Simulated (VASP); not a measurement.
A run of VASP 6.6.1 is set up as follows.

The input INCAR:

```
SYSTEM = Al
  PREC = Accurate
  ENCUT = 520
  EDIFF = 1E-6
  ISMEAR = 0
  SIGMA = 0.1
  LREAL = .FALSE.
  LASPH = .TRUE.
  NELM = 80
  ALGO = Normal
  ISIF = 2
  LWAVE = .FALSE.
  LCHARG = .TRUE.
  LDIPOL = .TRUE.
  IDIPOL = 3
  DIPOL = 0.5 0.5 0.331
  GGA = CA
  LELF = .TRUE.
  LVHAR = .TRUE.
  LVACPOTAV = .TRUE.
  NBANDS = 32
```

KPOINTS

```
regular mesh
0
G
  6 6 1
  0 0 0
```

POSCAR

```
Al
1.0
    5.6336864727      0.0000000000      0.0000000000
   -2.8168432363      4.8789156023      0.0000000000
    0.0000000000      0.0000000000     20.0321727095
Al
13
Direct
    0.3333333333      0.1666666667      0.1996787896
    0.3333333333      0.6666666667      0.1996787896
    0.8333333333      0.1666666667      0.1996787896
    0.8333333333      0.6666666667      0.1996787896
    0.1666666667      0.3333333333      0.3128097176
    0.1666666667      0.8333333333      0.3128097176
    0.6666666667      0.3333333333      0.3128097176
    0.6666666667      0.8333333333      0.3128097176
    0.0000000000      0.0000000000      0.4259234799
    0.0000000000      0.5000000000      0.4259234799
    0.5000000000      0.0000000000      0.4259234799
    0.5000000000      0.5000000000      0.4259234799
    0.0000000000      0.0000000000      0.5506051207
```

Potentials or basis: VASP PAW LDA potentials, release 64 (Al).

Command:

```sh
$ cat potpaw_LDA.64/Al/POTCAR > POTCAR
$ mpirun -np 1 vasp_std > vasp.out
```

Question: Predict the band gap on the k mesh.

Answer: Zero (an odd number of electrons rules out a gap without spin polarisation).

Question: What does it give for the largest force?

Answer: 0.867 eV/Å.

Forces in eV/Å, atoms in the order of the input:
```
Al  -0.019 -0.011 -0.084
Al   0.000  0.000 -0.015
Al   0.019 -0.011 -0.084
Al   0.000  0.022 -0.084
Al   0.000 -0.038  0.026
Al  -0.033  0.019  0.026
Al   0.000  0.000  0.099
Al   0.033  0.019  0.026
Al   0.000  0.000 -0.867
Al   0.022  0.013  0.317
Al   0.000 -0.025  0.317
Al  -0.022  0.013  0.317
Al   0.000  0.000  0.006
```

Cost: the LDA single point behind this (13 atoms in its input) took 5.2 min on one MPI rank of Intel Xeon Platinum 8259CL (Skylake/Cascade Lake). The host was shared with other jobs, which can slow a run.
